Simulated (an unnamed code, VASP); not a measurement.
## PN: VASP beside the unnamed code

File INCAR:

```
PREC     = Accurate       # precision mode
ENCUT    = 600            # plane-wave cutoff, eV
EDIFF    = 1E-6           # SCF threshold, eV
ISMEAR   = 0              # smearing method
SIGMA    = 0.01           # smearing width, eV
LREAL    = F              # projectors in reciprocal space
LASPH    = T              # aspherical terms in the spheres
NELM     = 100            # most SCF steps
ALGO     = Normal         # electronic algorithm
ISIF     = 3              # what is computed and relaxed
LWAVE    = F              # write WAVECAR
LCHARG   = F              # write CHGCAR
GGA      = PE             # functional
IBRION   = 2              # ionic algorithm
NSW      = 100            # ionic steps
EDIFFG   = -0.01          # ionic threshold
```

KPOINTS

```
regular mesh
0
Gamma
  10 10 14
```

POSCAR

```
PN
1.0
    1.8129182463     -6.9084763135      0.0000000000
    1.8129182463      6.9084763135      0.0000000000
    0.0000000000      0.0000000000      2.7316350353
P N
2 2
Direct
    0.1995932268      0.8004067732      0.0000000000
    0.8004067732      0.1995932268      0.0000000000
    0.1369115001      0.8630884999      0.5000000000
    0.8630884999      0.1369115001      0.5000000000
```

Input for the unnamed code:

```yaml
crystal:
  lattice:
    - [1.8129182463, -6.9084763135, 0.0]
    - [1.8129182463, 6.9084763135, 0.0]
    - [0.0, 0.0, 2.7316350353]
  atoms:
    - { symbol: P, position: [0.1995932268, 0.8004067732, 0.0] }
    - { symbol: P, position: [0.8004067732, 0.1995932268, 0.0] }
    - { symbol: "N", position: [0.1369115001, 0.8630884999, 0.5] }
    - { symbol: "N", position: [0.8630884999, 0.1369115001, 0.5] }
basis:
  ecutwfc: 420
kpoints:
  mp_grid: { grid: [10, 10, 14] }
hamiltonian:
  xc: pbe
scf:
  occupations: { method: gaussian, width: 0.01 }
output:
  forces: true
  stress: true
  eigenvalues: true
relax:
  adjacent_minimum: "off"
  f_tol: 0.01
  max_steps: 80
  cell: { stress_tol: 0.05 }
```

Alike in both runs: task relaxation of cell and atoms; functional PBE; k mesh 10 × 10 × 14; occupations gaussian, width 0.01 eV; no spin polarisation.

|  | VASP | unnamed code |
| --- | --- | --- |
| version | VASP 6.6.1 | unnamed code |
| potentials or method | VASP PAW PBE potentials, release 64 (P, N) | scalar-relativistic, plane waves, PAW |
| plane-wave cutoff (eV) | 600 | 420 |
| valence electrons in the cell | 20 | 20 |

```csv
,VASP,unnamed code,unnamed code less VASP
"gap on the k mesh at the Fermi level, each at its own relaxed structure (eV)",0.25,0.25,+0.002
relaxed volume (Å³/atom),17.04,17.61,+0.573
relaxed length of the cell vector where the two differ most in proportion (Å),7.144,7.351,+0.2070
```

How long it took:

- unnamed code: 85 s of wall time on 1 thread of an Intel Xeon 6975P-C (Granite Rapids), started by `dft run input.yaml --threads 1 --pin off --max-ram 2048MiB --backend cpu --events-out ev --progress --plain --runs-dir out`.

Each time is that of a single run on a host shared with other jobs, which can slow it. The unnamed code's time covers its whole relaxation, of 10 steps. The unnamed code was a development build.
